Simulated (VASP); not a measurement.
# WS2 (v_r1.b) in VASP: single point with PBEsol+D3(BJ)

Aim: the single point of WS2 (v_r1.b) with PBEsol+D3(BJ).

Program: VASP 6.6.1. These are calculated values, not measurements. Logs are shortened: lines on timing, memory, paths and dates and some standing lists are left out, and cuts for length are marked.

### Step 1. The cell of the first run

The cell holds a slab with vacuum, 3 atoms: a = 3.120 Å, b = 3.120 Å, c = 24.460 Å, α = 90.00°, β = 90.00°, γ = 120.00°.

### Step 2. Single point, PBEsol+D3(BJ)

Contents of INCAR:

```
PREC     = Accurate       # precision mode
ENCUT    = 400            # plane-wave cutoff, eV
EDIFF    = 1E-6           # SCF threshold, eV
ISMEAR   = 0              # smearing method
SIGMA    = 0.04           # smearing width, eV
LREAL    = F              # projectors in reciprocal space
LASPH    = T              # aspherical terms in the spheres
NELM     = 120            # most SCF steps
ALGO     = Normal         # electronic algorithm
ISIF     = 2              # what is computed and relaxed
LWAVE    = F              # write WAVECAR
LCHARG   = F              # write CHGCAR
LDIPOL   = T            
IDIPOL   = 3            
DIPOL    = 0.5 0.5 0.619
GGA      = PS             # functional
IVDW     = 12             # dispersion correction
NBANDS   = 20             # bands
GGA_COMPAT= F            
NELMDL   = -8
```

Contents of KPOINTS:

```
regular mesh
0
Gamma
  12 12 1
```

Contents of POSCAR:

```
WS2
1.0
    3.1203657833      0.0000000000      0.0000000000
   -1.5601828917      2.7023160375      0.0000000000
    0.0000000000      0.0000000000     24.4600000000
S W
2 1
Direct
    0.0000000000      0.0000000000      0.5548302924
    0.0000000000      0.0000000000      0.6833731007
    0.6666666667      0.3333333333      0.6190765031
```

Potentials or basis: VASP PAW PBE potentials, release 64 (S, W_sv).

Run with:

```console
$ cat potpaw_PBE.64/S/POTCAR potpaw_PBE.64/W_sv/POTCAR > POTCAR
$ mpirun -np 1 vasp_std > vasp.out
```

OUTCAR:

```text
PREC = Accurate
   ENCUT = 400
   EDIFF = 1E-6
   ISMEAR = 0
   LREAL = F
   LASPH = T
   NELM = 120
   ISIF = 2
   GGA = PS
   IVDW = 12
   NELMDL = -8
 IVDW          = 12

 ion  position               nearest neighbor table
   1  0.000  0.000  0.555-   3 2.39   3 2.39   3 2.39
   2  0.000  0.000  0.683-   3 2.39   3 2.39   3 2.39
   3  0.667  0.333  0.619-   1 2.39   1 2.39   1 2.39   2 2.39   2 2.39   2 2.39

  LATTYP: Found a hexagonal cell.
 ALAT       =     3.1203657833
 C/A-ratio  =     7.8388245798

  Lattice vectors:

 A1 = (   3.1203657833,   0.0000000000,   0.0000000000)
 A2 = (  -1.5601828917,   2.7023160375,   0.0000000000)
 A3 = (   0.0000000000,   0.0000000000,  24.4600000000)

Analysis of symmetry for initial positions (statically):
=====================================================================
 Subroutine PRICEL returns:
 Original cell was already a primitive cell.

 Routine SETGRP: Setting up the symmetry group for a
 hexagonal supercell.

 Subroutine GETGRP returns: Found  6 space group operations
 (whereof  6 operations were pure point group operations)
 out of a pool of 24 trial point group operations.

The static configuration has the point symmetry C_3v.

Analysis of symmetry for dynamics (positions and initial velocities):
=====================================================================
 Subroutine PRICEL returns:
 Original cell was already a primitive cell.

 Routine SETGRP: Setting up the symmetry group for a
 hexagonal supercell.

 Subroutine GETGRP returns: Found  6 space group operations
 (whereof  6 operations were pure point group operations)
 out of a pool of 24 trial point group operations.

The dynamic configuration has the point symmetry C_3v.

 Subroutine INISYM returns: Found  6 space group operations
 (whereof  6 operations are pure point group operations),
 and found     1 'primitive' translations

----------------------------------------------------------------------------------------

                                     Primitive cell

  volume of cell :     206.2520

  direct lattice vectors                    reciprocal lattice vectors
     3.120365783  0.000000000  0.000000000     0.320475249  0.185026471  0.000000000
    -1.560182892  2.702316038  0.000000000     0.000000000  0.370052942  0.000000000
     0.000000000  0.000000000 24.460000000     0.000000000  0.000000000  0.040883074

  length of vectors
[... 81 lines left out ...]
   NSW    =      0    number of steps for IOM
   IBRION =     -1    ionic relax: 0-MD 1-quasi-New 2-CG
   NFREE  =      0    steps in history (QN), initial steepest desc. (CG)
   ISIF   =      2    stress and relaxation
   ISYM   =      2    0-nonsym 1-usesym 2-fastsym
   POTIM  = 0.5000    time-step for ionic-motion
   TEBEG  =    0.0;   TEEND  =   0.0 temperature during run
   PSTRESS=    0.0 pullay stress
   NELECT =      26.0000    total number of electrons
   NUPDOWN=      -1.0000    fix difference up-down
   EMIN   =  10.00;   EMAX   =-10.00  energy-range for DOS
   EFERMI =   0.00;   METHOD = LEGACY
   ISMEAR =     0;   SIGMA  =   0.04  broadening in eV -4-tet -1-fermi 0-gaus
   EFERMI_NEDOS =   21; number of points for ismear=-14 and -15
   IALGO  =     38    algorithm
   IMIX   =      4    mixing-type and parameters
     AMIX     =   0.40;   BMIX     =  1.00
     AMIX_MAG =   1.60;   BMIX_MAG =  1.00
  volume/ion in A,a.u.               =      68.75       463.95
  Fermi-wavevector in a.u.,A,eV,Ry     =   0.820855  1.551192  9.167651  0.673803
  Thomas-Fermi vector in A             =   1.931911
   LORBIT       =      0    0 simple, 1 ext, 2 COOP (PROOUT), +10 PAW based schemes
   GGA     = PS    functional components
   LHFCALC =     F    Hartree Fock is set to
   AEXX    =    0.0000 exact exchange contribution
   IVDW    =    12    specifies the selected vdW correction
   LEPSILON=     F    determine dielectric tensor
   LRPA    =     F    only Hartree local field effects (RPA)
 non-spin polarized calculation
 Gauss-broadening in eV      SIGMA  =   0.04
  energy-cutoff  :      400.00
  volume of cell :      206.25
 maximum number of plane-waves:      3771
   NGX = 11   NGY = 11   NGZ = 79

 dipolmoment           0.000000      0.000000      0.000001 electrons x Angstroem

 number of electron      25.9999995 magnetization

 dipolmoment           0.000000      0.000000     -0.000034 electrons x Angstroem

 Free energy of the ion-electron system (eV)
  ---------------------------------------------------
  ext. energy  EPLUGINS =         0.00000000
  ---------------------------------------------------
  free energy    TOTEN  =       -25.23993022 eV

  energy without entropy =      -25.23993022  energy(sigma->0) =      -25.23993022

 E-fermi :  -2.2805     XC(G=0):  -3.2354

 val. band max:       -2.4732756775   @ k =   0.3333   0.3333   0.0000
 cond. band min:      -0.4823451329   @ k =   0.1667   0.1667   0.0000
 fundamental gap:      1.9909305446
 Fermi energy:        -2.2805025366

 k-point     1 :       0.0000    0.0000    0.0000
  band No.  band energies     occupation
      1     -76.3452      2.00000
      2     -40.6461      2.00000
      3     -40.4206      2.00000
      4     -40.4206      2.00000
      5     -17.4604      2.00000
      6     -15.7610      2.00000
[... 426 lines left out ...]
     19       4.8046      0.00000
     20       6.9125      0.00000

------------------------ aborting loop because EDIFF is reached ----------------------------------------

 vacuum level on the upper side and lower side of the slab       (xc-potential included)        -0.009        -0.008

 Edisp (eV)   -0.75855

 E8    (eV) :    -0.5112

  FORCE on cell =-STRESS in cart. coord.  units (eV):
  Direction    XX          YY          ZZ          XY          YZ          ZX
  --------------------------------------------------------------------------------------
  -------------------------------------------------------------------------------------
  Total       0.18547     0.18547     0.14861    -0.00000     0.00000     0.00000
  in kB       1.44074     1.44074     1.15442    -0.00000     0.00000     0.00000
  external pressure =        1.35 kB  Pullay stress =        0.00 kB

 VOLUME and BASIS-vectors are now :
 -----------------------------------------------------------------------------
  energy-cutoff  :      400.00
  volume of cell :      206.25
      direct lattice vectors                 reciprocal lattice vectors
     3.120365783  0.000000000  0.000000000     0.320475249  0.185026471  0.000000000
    -1.560182892  2.702316038  0.000000000     0.000000000  0.370052942  0.000000000
     0.000000000  0.000000000 24.460000000     0.000000000  0.000000000  0.040883074

 POSITION                                       TOTAL-FORCE (eV/Angst)
 -----------------------------------------------------------------------------------
      0.00000      0.00000     13.57115         0.000000      0.000000     -0.066817
      0.00000      0.00000     16.71531         0.000000      0.000000      0.045668
      1.56018      0.90077     15.14261        -0.000000     -0.000000      0.021148
 -----------------------------------------------------------------------------------
    total drift:                               -0.000000      0.000000      0.000170

  FREE ENERGIE OF THE ION-ELECTRON SYSTEM (eV)
  ---------------------------------------------------
  free  energy   TOTEN  =       -25.9984778751 eV

  energy  without entropy=      -25.9984778751  energy(sigma->0) =      -25.99847788

 vacuum level on the upper side and lower side of the slab         3.195         3.196
```

It took 87 s on 1 thread of Intel Xeon 6975P-C, shared host; peak memory 0.26 GiB.

Results:

- Free energy: -25.9985 eV
- Largest force: 0.067 eV/Å
- Band gap on the k mesh: 1.99 eV, indirect (least direct gap 2.05 eV)
- Dispersion energy per atom: -0.253 eV

Forces in eV/Å, atoms in the order of the input:
```
S    0.000  0.000 -0.067
S    0.000  0.000  0.046
W    0.000  0.000  0.021
```

Caveat: the PAW data sets were made with another functional, which shifts forces and pressure a little; spin-orbit coupling is left out, which moves the levels of the heavy elements.
